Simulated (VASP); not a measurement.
# K in VASP: further runs, part 2 of 2

VASP 6.6.1. Earlier steps stand in the parts before.

**3. Electric field gradients, PBEsol (equal xy, yz and zx shear strains of -1 %)**

Input file INCAR:

```
SYSTEM = K
PREC = Accurate
ENCUT = 400
EDIFF = 1E-8
ISMEAR = -1
SIGMA = 0.08
LREAL = .FALSE.
LASPH = .TRUE.
NELM = 120
ALGO = Normal
ISIF = 2
LWAVE = .FALSE.
LCHARG = .FALSE.
GGA = PS
LEFG = .TRUE.
NBANDS = 10
GGA_COMPAT = .FALSE.
```

Input file KPOINTS:

```
Automatic mesh
0
G
  10 10 10
  0 0 0
```

Input file POSCAR:

```
K
1.0
   -2.6441800000      2.6180000000      2.6180000000
    2.6180000000     -2.6441800000      2.6180000000
    2.6180000000      2.6180000000     -2.6441800000
K
1
Direct
    0.0000000000      0.0000000000      0.0000000000
```

Potentials or basis: VASP PAW PBE potentials, release 64 (K_sv).

Launch:

```
cat potpaw_PBE.64/K_sv/POTCAR > POTCAR
mpirun -np 1 vasp_std > vasp.out
```

OUTCAR:

```text
SYSTEM = K
   PREC = Accurate
   ENCUT = 400
   EDIFF = 1E-8
   ISMEAR = -1
   LREAL = .FALSE.
   LASPH = .TRUE.
   NELM = 120
   ISIF = 2
   GGA = PS

 ion  position               nearest neighbor table
   1  0.000  0.000  0.000-

  LATTYP: Found a trigonal (rhomboedric) cell.
 ALAT       =     4.5496742600
 COS(alpha) =    -0.3377371610

  Lattice vectors:

 A1 = (  -2.6441800000,   2.6180000000,   2.6180000000)
 A2 = (   2.6180000000,  -2.6441800000,   2.6180000000)
 A3 = (   2.6180000000,   2.6180000000,  -2.6441800000)

Analysis of symmetry for initial positions (statically):
=====================================================================
 Subroutine PRICEL returns:
 Original cell was already a primitive cell.

 Routine SETGRP: Setting up the symmetry group for a
 trigonal (rhombohedral) supercell.

 Subroutine GETGRP returns: Found 12 space group operations
[... 492 lines left out ...]
  external PRESSURE =      -0.4064125 kB  Pullay stress =       0.0000000 kB

 VOLUME and BASIS-vectors are now :
 -----------------------------------------------------------------------------
  energy-cutoff  :      400.00
  volume of cell :       71.77
      direct lattice vectors                 reciprocal lattice vectors
    -2.644180000  2.618000000  2.618000000     0.001919549  0.191954857  0.191954857
     2.618000000 -2.644180000  2.618000000     0.191954857  0.001919549  0.191954857
     2.618000000  2.618000000 -2.644180000     0.191954857  0.191954857  0.001919549

 POSITION                                       TOTAL-FORCE (eV/Angst)
 -----------------------------------------------------------------------------------
      0.00000      0.00000      0.00000         0.000000     -0.000000     -0.000000
 -----------------------------------------------------------------------------------
    total drift:                               -0.000000     -0.000000      0.000000

  FREE ENERGIE OF THE ION-ELECTRON SYSTEM (eV)
  ---------------------------------------------------
  free  energy   TOTEN  =        -1.1397355656 eV

  energy  without entropy=       -1.1216392683  energy(sigma->0) =       -1.13068742

 Electric field gradients (V/A^2)
---------------------------------------------------------------------
 ion       V_xx      V_yy      V_zz      V_xy      V_xz      V_yz
---------------------------------------------------------------------
   1      -0.000    -0.000     0.000     0.195     0.195     0.195
---------------------------------------------------------------------

 Electric field gradients after diagonalization (V/A^2)
 (convention: |V_zz| > |V_xx| > |V_yy|)
----------------------------------------------------------------------
 ion       V_xx      V_yy      V_zz     asymmetry (V_yy - V_xx)/ V_zz
----------------------------------------------------------------------
   1      -0.195    -0.195     0.390       0.000
----------------------------------------------------------------------

           NMR quadrupolar parameters

 Cq : quadrupolar parameter    Cq=e*Q*V_zz/h
 eta: asymmetry parameters     (V_yy - V_xx)/ V_zz
 Q  : nuclear electric quadrupole moment in mb (millibarn)
----------------------------------------------------------------------
 ion       Cq(MHz)       eta       Q (mb)
----------------------------------------------------------------------
   1       0.001       0.000       1.000
----------------------------------------------------------------------
```

OSZICAR:

```text
N       E                     dE             d eps       ncg     rms          rms(c)
DAV:   1     0.377156062362E+02    0.37716E+02   -0.31910E+03  2320   0.567E+02
DAV:   2     0.550150683683E-01   -0.37661E+02   -0.37281E+02  2508   0.174E+02
DAV:   3    -0.111758200078E+01   -0.11726E+01   -0.11671E+01  3780   0.243E+01
DAV:   4    -0.114149307566E+01   -0.23911E-01   -0.23894E-01  3132   0.304E+00
DAV:   5    -0.114211651657E+01   -0.62344E-03   -0.62339E-03  3680   0.322E-01    0.203E+00
DAV:   6    -0.114017476347E+01    0.19418E-02   -0.34495E-03  3494   0.397E-01    0.131E+00
DAV:   7    -0.113971236652E+01    0.46240E-03   -0.61176E-03  3368   0.491E-01    0.892E-02
DAV:   8    -0.113972148917E+01   -0.91226E-05   -0.48171E-04  3204   0.231E-01    0.274E-02
DAV:   9    -0.113973717990E+01   -0.15691E-04   -0.21626E-05  3030   0.378E-02    0.172E-02
DAV:  10    -0.113973588262E+01    0.12973E-05   -0.54359E-06  3386   0.182E-02    0.307E-03
DAV:  11    -0.113973557757E+01    0.30504E-06   -0.12562E-07  2810   0.300E-03    0.307E-04
DAV:  12    -0.113973554848E+01    0.29091E-07   -0.82602E-09  2840   0.429E-04    0.825E-05
DAV:  13    -0.113973557933E+01   -0.30853E-07   -0.10827E-09  1582   0.216E-04    0.979E-05
DAV:  14    -0.113973556503E+01    0.14303E-07   -0.41251E-10  1442   0.136E-04    0.258E-05
DAV:  15    -0.113973556563E+01   -0.59777E-09   -0.19239E-10  1362   0.602E-05
   1 F= -.11397356E+01 E0= -.11306874E+01  d E =-.180963E-01
```

stdout:

```text
POSCAR found type information on POSCAR K
 POSCAR found :  1 types and       1 ions
 scaLAPACK will be used
 -----------------------------------------------------------------------------
|                                                                             |
|                                                                             |
|     You enforced a specific xc type in the INCAR file but a different       |
|     I HOPE YOU KNOW WHAT YOU ARE DOING!                                     |
|                                                                             |
 -----------------------------------------------------------------------------

 LDA part: xc-table for (Slater+PW92), standard interpolation
 POSCAR, INCAR and KPOINTS ok, starting setup
 FFT: planning ... GRIDC
 FFT: planning ... GRID_SOFT
 FFT: planning ... GRID
 WAVECAR not read
 entering main loop
ion   1
```

Wall time 53 s (1 thread of Intel Xeon 8481C, shared host); peak memory 0.2 GiB.

Results:

* Free energy: -1.1397 eV
* Pressure: 0.0 GPa
* Band gap on the k mesh: zero (an odd number of electrons rules out a gap without spin polarisation)
* Largest electric field gradient by atom: K +0.4 V/Å²

Levels at points of the mesh, in eV from the Fermi level:
| k point | band 2 | band 3 | band 4 | band 5 | band 6 | band 7 |
| --- | --- | --- | --- | --- | --- | --- |
| (0.00, 0.00, 0.00) | -15.48 | -15.48 | -15.48 | -2.19 | 4.28 | 4.34 |
| (0.50, 0.00, 0.00) | -15.56 | -15.51 | -15.48 | 0.47 | 0.73 | 3.17 |
| (0.50, 0.50, 0.00) | -15.56 | -15.51 | -15.48 | 0.42 | 0.67 | 3.17 |
| (0.50, 0.50, 0.50) | -15.54 | -15.54 | -15.54 | 1.67 | 1.67 | 3.53 |

Electric field gradients, principal values (V/Å²):
```
atom   least  middle  greatest (by size)
 1 K  -0.195  -0.195               0.390
```

Caveat: the cell differs from its parent crystal (equal xy, yz and zx shear strains of -1 %); without QUAD_EFG the Cq values of the log hold for a quadrupole moment of 1 mb, not for the nuclei; the PAW data sets were made with another functional, which shifts forces and pressure a little.
